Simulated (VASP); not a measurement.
# Ag (P6_3/mmc) in VASP: notebook

Runs on Ag. Level: PBEsol. Tasks: elastic constants.

All numbers are computed with VASP 6.6.1; they aren't measurements. Logs are shortened: lines on timing, memory, paths and dates and some standing lists are left out, and cuts for length are marked.

## (1) The cell of the first run

Symmetry: P6_3/mmc, No. 194, hexagonal system. Conventional cell: a = 2.836 Å, b = 2.836 Å, c = 4.646 Å, α = 90.00°, β = 90.00°, γ = 120.00°. Ag (site symmetry -6m2) has 12 Ag at 2.84 Å within 3.7 Å.

This isn't the form of Ag at room conditions, which is fcc.

## (2) Elastic constants, PBEsol

INCAR reads:

```
SYSTEM = Ag
ALGO = Normal
EDIFF = 1E-8
ENCUT = 600
GGA = PS
IBRION = 6
ISIF = 3
ISMEAR = -1
KPAR = 4
LASPH = .True.
LCHARG = .True.
LREAL = .False.
LWAVE = .False.
NELM = 100
NFREE = 2
NSW = 1
POTIM = 0.015
PREC = Accurate
SIGMA = 0.1
```

KPOINTS reads:

```
k-points
0
Gamma
  18 18 10
  0 0 0
```

POSCAR reads:

```
Ag
1.0
    2.8360952839      0.0000000000      0.0000000000
   -1.4180476419      2.4561305634      0.0000000000
    0.0000000000      0.0000000000      4.6462595036
Ag
2
Direct
    0.3333333333      0.6666666667      0.2500000000
    0.6666666667      0.3333333333      0.7500000000
```

Potentials or basis: VASP PAW PBE potentials, release 64 (Ag).

The run is started by

```
> cat potpaw_PBE.64/Ag/POTCAR > POTCAR
> mpirun -np 4 vasp_std > vasp.out
```

OUTCAR:

```text
SYSTEM = Ag
   EDIFF = 1E-8
   ENCUT = 600
   GGA = PS
   IBRION = 6
   ISIF = 3
   ISMEAR = -1
   LASPH = .True.
   LREAL = .False.
   NELM = 100
   NFREE = 2
   NSW = 1
   POTIM = 0.015
   PREC = Accurate

 ion  position               nearest neighbor table
   1  0.333  0.667  0.250-   2 2.84   2 2.84   2 2.84   2 2.84   2 2.84   2 2.84
   2  0.667  0.333  0.750-   1 2.84   1 2.84   1 2.84   1 2.84   1 2.84   1 2.84

  LATTYP: Found a hexagonal cell.
 ALAT       =     2.8360952839
 C/A-ratio  =     1.6382593102

  Lattice vectors:

 A1 = (   2.8360952839,   0.0000000000,   0.0000000000)
 A2 = (  -1.4180476419,   2.4561305634,   0.0000000000)
 A3 = (   0.0000000000,   0.0000000000,   4.6462595036)

Analysis of symmetry for initial positions (statically):
=====================================================================
 Subroutine PRICEL returns:
 Original cell was already a primitive cell.

 Routine SETGRP: Setting up the symmetry group for a
 hexagonal supercell.

 Subroutine GETGRP returns: Found 24 space group operations
 (whereof 12 operations were pure point group operations)
 out of a pool of 24 trial point group operations.

The static configuration has the point symmetry D_3d.
 The point group associated with its full space group is D_6h.

Analysis of symmetry for dynamics (positions and initial velocities):
=====================================================================
 Subroutine PRICEL returns:
 Original cell was already a primitive cell.

 Routine SETGRP: Setting up the symmetry group for a
 hexagonal supercell.

 Subroutine GETGRP returns: Found 24 space group operations
 (whereof 12 operations were pure point group operations)
 out of a pool of 24 trial point group operations.

The dynamic configuration has the point symmetry D_3d.
 The point group associated with its full space group is D_6h.

 Subroutine INISYM returns: Found 24 space group operations
 (whereof 12 operations are pure point group operations),
 and found     1 'primitive' translations

----------------------------------------------------------------------------------------

                                     Primitive cell

  volume of cell :      32.3650

  direct lattice vectors                    reciprocal lattice vectors
     2.836095284  0.000000000  0.000000000     0.352597462  0.203572240  0.000000000
    -1.418047642  2.456130563  0.000000000     0.000000000  0.407144480  0.000000000
     0.000000000  0.000000000  4.646259504     0.000000000  0.000000000  0.215226894

  length of vectors
     2.836095284  2.836095284  4.646259504     0.407144480  0.407144480  0.215226894

  position of ions in fractional coordinates (direct lattice)
     0.333333333  0.666666667  0.250000000
     0.666666667  0.333333333  0.750000000

  ion indices of the primitive-cell ions
   primitive index   ion index
                 1           1
                 2           2

----------------------------------------------------------------------------------------

 KPOINTS: k-points

Automatic generation of k-mesh.
 Grid dimensions read from file:
 generate k-points for:   18   18   10

 Generating k-lattice:
[... 114 lines left out ...]

  FORCE on cell =-STRESS in cart. coord.  units (eV):
  Direction    XX          YY          ZZ          XY          YZ          ZX
  --------------------------------------------------------------------------------------
  -------------------------------------------------------------------------------------
  Total        0.7523597      0.7523597      0.7532583      0.0000000     -0.0000000      0.0000000
  in kB       37.2443473     37.2443473     37.2888328      0.0000000     -0.0000000      0.0000000
  external PRESSURE =      37.2591758 kB  Pullay stress =       0.0000000 kB
[... 89 lines left out ...]
  FREE ENERGIE OF THE ION-ELECTRON SYSTEM (eV)
  ---------------------------------------------------
  free  energy   TOTEN  =        -6.5877812450 eV

  energy  without entropy=       -6.5669650349  energy(sigma->0) =       -6.57737314

[... ionic steps 4 to 14 ...]

--------------------------------------- Ionic step       15  -------------------------------------------

 number of electron      22.0000004 magnetization

------------------------ aborting loop because EDIFF is reached ----------------------------------------
[... 67 lines left out ...]
--------------------------------------- Ionic step       17  -------------------------------------------

 number of electron      22.0000002 magnetization

 Free energy of the ion-electron system (eV)
  ---------------------------------------------------
  ext. energy  EPLUGINS =         0.00000000
  ---------------------------------------------------
  free energy    TOTEN  =        -6.60311397 eV

  energy without entropy =       -6.58253965  energy(sigma->0) =       -6.59282681

 E-fermi :   8.9547     XC(G=0): -12.7257

 val. band max:        8.9429884849   @ k =  -0.2222   0.5000   0.3000
 cond. band min:       8.9626164868   @ k =   0.3333   0.0556   0.4000
 fundamental gap:      0.0196280019
 Fermi energy:         8.9546597439

 k-point     1 :       0.0000    0.0000    0.0000
  band No.  band energies     occupation
      1       0.7528      2.00000
      2       2.2375      2.00000
      3       3.9887      2.00000
      4       4.1047      2.00000
      5       4.1047      2.00000
      6       4.3671      2.00000
      7       4.3671      2.00000
      8       4.7720      2.00000
      9       4.7720      2.00000
     10       5.8787      2.00000
     11       5.8787      2.00000
     12       8.3485      1.99535
     13      12.8066      0.00000
     14      24.7523      0.00000
[... 401 lines left out ...]
      2       2.7618      2.00000
      3       2.8640      2.00000
      4       3.9754      2.00000
      5       4.3400      2.00000
      6       4.5606      2.00000
      7       4.6208      2.00000
      8       5.8636      2.00000
      9       6.0127      2.00000
     10       6.0443      2.00000
     11       8.6298      1.92526
     12      11.9495      0.00000
     13      15.8704      0.00000
     14      16.1990      0.00000
     15      18.2695      0.00000

 [... further k-points ...]

------------------------ aborting loop because EDIFF is reached ----------------------------------------

  FORCE on cell =-STRESS in cart. coord.  units (eV):
  Direction    XX          YY          ZZ          XY          YZ          ZX
  --------------------------------------------------------------------------------------
  -------------------------------------------------------------------------------------
  Total        0.7550669      0.7550669      0.7589112      0.0000000      0.0000000      0.0000000
  in kB       37.3783653     37.3783653     37.5686701      0.0000000      0.0000000      0.0000000
  external PRESSURE =      37.4418002 kB  Pullay stress =       0.0000000 kB
[... 17 lines left out ...]
  FREE ENERGIE OF THE ION-ELECTRON SYSTEM (eV)
  ---------------------------------------------------
  free  energy   TOTEN  =        -6.6031139744 eV

  energy  without entropy=       -6.5825396542  energy(sigma->0) =       -6.59282681

 INTERNAL STRAIN TENSORS FROM STRAINED CELLS
 ============================================

 INTERNAL STRAIN TENSOR FOR ION    1 for displacements in x,y,z  (eV/Angst):
          X           Y           Z          XY          YZ          ZX
  --------------------------------------------------------------------------------
  x    -0.00000     0.00000     0.00000    -1.45674     0.00000    -0.00000
  y    -1.47687     1.46260     0.00000    -0.00001     0.00000    -0.00001
  z    -0.00000    -0.00000     0.00000     0.00000     0.00112     0.00000

 INTERNAL STRAIN TENSORS FROM DISPLACED ATOMS
 ============================================

 INTERNAL STRAIN TENSOR FOR ION    1 for displacements in x,y,z  (eV/Angst):
          X           Y           Z          XY          YZ          ZX
  --------------------------------------------------------------------------------
  x    -0.00000     0.00000     0.00000    -1.46780     0.00000     0.00000
  y    -1.46780     1.46780     0.00000     0.00000     0.00000     0.00000
  z    -0.00000     0.00000     0.00000    -0.00000    -0.00000    -0.00000

 INTERNAL STRAIN TENSOR FOR ION    2 for displacements in x,y,z  (eV/Angst):
          X           Y           Z          XY          YZ          ZX
  --------------------------------------------------------------------------------
  x     0.00000    -0.00000    -0.00000     1.46780     0.00000     0.00000
  y     1.46780    -1.46780    -0.00000    -0.00000     0.00000     0.00000
  z     0.00000     0.00000    -0.00000     0.00000     0.00000     0.00000

 Eigenvectors and eigenvalues of the dynamical matrix
 ----------------------------------------------------

   1 f  =    5.706840 THz    35.857131 2PiTHz  190.359682 cm-1    23.601582 meV
             X         Y         Z           dx          dy          dz
     -0.000000  1.637420  1.161565    -0.000000    0.000000   -0.707107
      1.418048  0.818710  3.484695     0.000000    0.000000    0.707107
[... 21 lines left out ...]
   6 f  =    0.000000 THz     0.000000 2PiTHz    0.000000 cm-1     0.000000 meV
             X         Y         Z           dx          dy          dz
     -0.000000  1.637420  1.161565     0.000000    0.000000    0.707107
      1.418048  0.818710  3.484695    -0.000000    0.000000    0.707107

--------------------------------------------------------------------------------------------------------

 ELASTIC MODULI CONTR FROM IONIC RELAXATION (kBar)
 Direction    XX          YY          ZZ          XY          YZ          ZX
 --------------------------------------------------------------------------------
 XX         -95.1321     95.1321      0.0000     -0.0000     -0.0000     -0.0000
 YY          95.1321    -95.1321     -0.0000     -0.0000      0.0000      0.0000
 ZZ           0.0000     -0.0000     -0.0000      0.0000      0.0000      0.0000
 XY          -0.0000     -0.0000      0.0000    -95.1321     -0.0000     -0.0000
 YZ          -0.0000      0.0000      0.0000     -0.0000     -0.0000     -0.0000
 ZX          -0.0000      0.0000      0.0000     -0.0000     -0.0000     -0.0000
 --------------------------------------------------------------------------------

 TOTAL ELASTIC MODULI (kBar)
 Direction    XX          YY          ZZ          XY          YZ          ZX
 --------------------------------------------------------------------------------
 XX        1922.2058   1238.9606    912.4684      0.0000     -0.0000     -0.0000
 YY        1238.9606   1922.2058    912.4684      0.0000     -0.0000      0.0000
 ZZ         912.4684    912.4684   2213.9823      0.0000      0.0000      0.0000
 XY           0.0000      0.0000      0.0000    341.6226     -0.0000      0.0000
 YZ          -0.0000     -0.0000      0.0000     -0.0000    297.4052      0.0000
 ZX          -0.0000      0.0000      0.0000      0.0000      0.0000    297.4052
 --------------------------------------------------------------------------------
```

It took 33 min on 4 MPI ranks of Oxide Virtual Turin-like, shared host; peak memory 0.88 GiB.

What came out:

| Property | Result |
| --- | --- |
| Voigt bulk modulus | 139 GPa |
| Highest phonon frequency at Γ | 190 cm⁻¹ |

Phonon frequencies in cm⁻¹ (negative: imaginary):
| q point | frequencies |
| --- | --- |
| (0.000, 0.000, 0.000) | 0 0 0 75 75 190 |

Elastic tensor in Voigt notation (GPa, in the Cartesian axes of the cell as first typed):
```
196 128  95   0   0   0
128 196  95   0   0   0
 95  95 225   0   0   0
  0   0   0  30   0   0
  0   0   0   0  30   0
  0   0   0   0   0  34
```

Clamped-ion elastic tensor (GPa):
```
205 118  95   0   0   0
118 205  95   0   0   0
 95  95 225   0   0   0
  0   0   0  30   0   0
  0   0   0   0  30   0
  0   0   0   0   0  44
```

Note on the elastic constants: the cell is under a pressure of 3.7 GPa, the mean of the first three numbers on the first "in kB" line of OUTCAR. By convention, VASP's IBRION = 6 tables give the curvature of the energy in logarithmic strain, while the moduli and stability follow from the slopes of stress against strain. In a stressed cell the two differ by the pressure in the nine constants of the upper-left block (C11, C12, …, C33). So 3.7 GPa was added to those nine, and the others, such as C44, are unchanged. That makes C11 196 GPa in place of 192, and the Voigt bulk modulus 139 GPa in place of 135. The table in the OUTCAR excerpt is as VASP printed it.

Caveat: the cell is under stress, which shifts elastic constants; the PAW data sets were made with another functional, which shifts forces and pressure a little.

## (3) Elastic constants, PBEsol

This run uses another cell than the first one, of 15.57 Å³/atom.

INCAR reads:

```
SYSTEM = Ag
PREC = Accurate ; ENCUT = 600
EDIFF = 1E-8 ; ISMEAR = -1
SIGMA = 0.1 ; LREAL = .False.
LASPH = .True. ; NELM = 60
ALGO = Normal ; ISIF = 3
LWAVE = .False. ; LCHARG = .True.
GGA = PS ; NBANDS = 18
IBRION = 6 ; NFREE = 2
POTIM = 0.015 ; NSW = 1
```

KPOINTS reads:

```
Automatic mesh
0
Gamma
  18 18 10
  0 0 0
```

POSCAR reads:

```
Ag
1.0
    2.7999925748      0.0000000000      0.0000000000
   -1.3999962874      2.4248647002      0.0000000000
    0.0000000000      0.0000000000      4.5862154624
Ag
2
Direct
    0.3333333333      0.6666666667      0.2500000000
    0.6666666667      0.3333333333      0.7500000000
```

Potentials or basis: VASP PAW PBE potentials, release 64 (Ag).

The run is started by

```
> cat potpaw_PBE.64/Ag/POTCAR > POTCAR
> mpirun -np 1 vasp_std > vasp.out
```

Run time: 1.6 h. Hardware: 1 thread of Oxide Virtual Turin-like, shared host; peak memory 0.97 GiB.

It converged, with:

- Voigt bulk modulus: 171 GPa
- Highest phonon frequency at Γ: 210 cm⁻¹

Phonon frequencies in cm⁻¹ (negative: imaginary):
```
              q point      frequencies
(0.000, 0.000, 0.000)  0 0 0 81 81 210
```

Elastic tensor in Voigt notation (GPa, in the Cartesian axes of the cell as first typed):
```
236 159 118   0   0   0
159 236 118   0   0   0
118 118 274   0   0   0
  0   0   0  35   0   0
  0   0   0   0  35   0
  0   0   0   0   0  39
```

Clamped-ion elastic tensor (GPa):
```
249 147 118   0   0   0
147 249 118   0   0   0
118 118 274   0   0   0
  0   0   0  35   0   0
  0   0   0   0  35   0
  0   0   0   0   0  51
```

Note on the elastic constants: here the cell is under a pressure of 9.7 GPa, so 9.7 GPa was added to the nine constants of the upper-left block (C11, C12, …, C33). That makes C11 236 GPa in place of 227, and the Voigt bulk modulus 171 GPa in place of 161.

Caveat: the cell is under stress, which shifts elastic constants; the PAW data sets were made with another functional, which shifts forces and pressure a little.
